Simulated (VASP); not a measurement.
**WC: single point with r2SCAN**

The system is WC.

```xyz
2
Lattice="2.9328 0.0000 0.0000 -1.4664 2.5399 0.0000 0.0000 0.0000 2.8525" Properties=species:S:1:pos:R:3 pbc="T T T"
W     0.0000    0.0000    0.0000
C     1.4664    0.8466    1.4262
```

```yaml
Program: VASP 6.6.1
Task: single point
Functional: r2SCAN
Potentials_or_basis: VASP PAW PBE potentials, release 64 (W_sv, C_h)
Cutoff: 1430 eV
k_mesh: 14 × 14 × 12
Occupations: gaussian, width 0.05 eV
Spin: no spin polarisation
Dipole_correction: no
Further_INCAR_settings: ALGO = Normal; EDIFF = 1e-06; NBANDS = 16
```

```json
{
 "Pressure": "-5.9 GPa",
 "Band gap on the k mesh": "zero (bands 9 and 10 overlap by 1.30 eV)"
}
```

Stress tensor (GPa, compression positive):
```
-5.98  0.00  0.00
 0.00 -5.98  0.00
 0.00  0.00 -5.81
```

Levels at points of the mesh, in eV from the Fermi level:
```tsv
k point	band 7	band 8	band 9	band 10	band 11	band 12
(0.00, 0.00, 0.00)	-3.40	-3.40	0.13	3.31	3.31	5.84
(0.50, 0.00, 0.00)	-3.62	-3.58	-0.52	2.44	4.58	4.92
(0.00, 0.00, 0.50)	-2.06	-2.06	-0.54	-0.54	3.78	4.76
(0.50, 0.00, 0.50)	-4.38	-4.31	0.19	4.44	5.33	6.76
```

Run time: 3.8 min on 1 thread of Intel(R) Xeon(R) 6975P-C (Granite Rapids), with other jobs on the host, peak memory 0.42 GiB.

Caveat: the cell stands under tension; the PAW data sets were made with another functional, which shifts forces and pressure a little; spin-orbit coupling is left out, which moves the levels of the heavy elements.
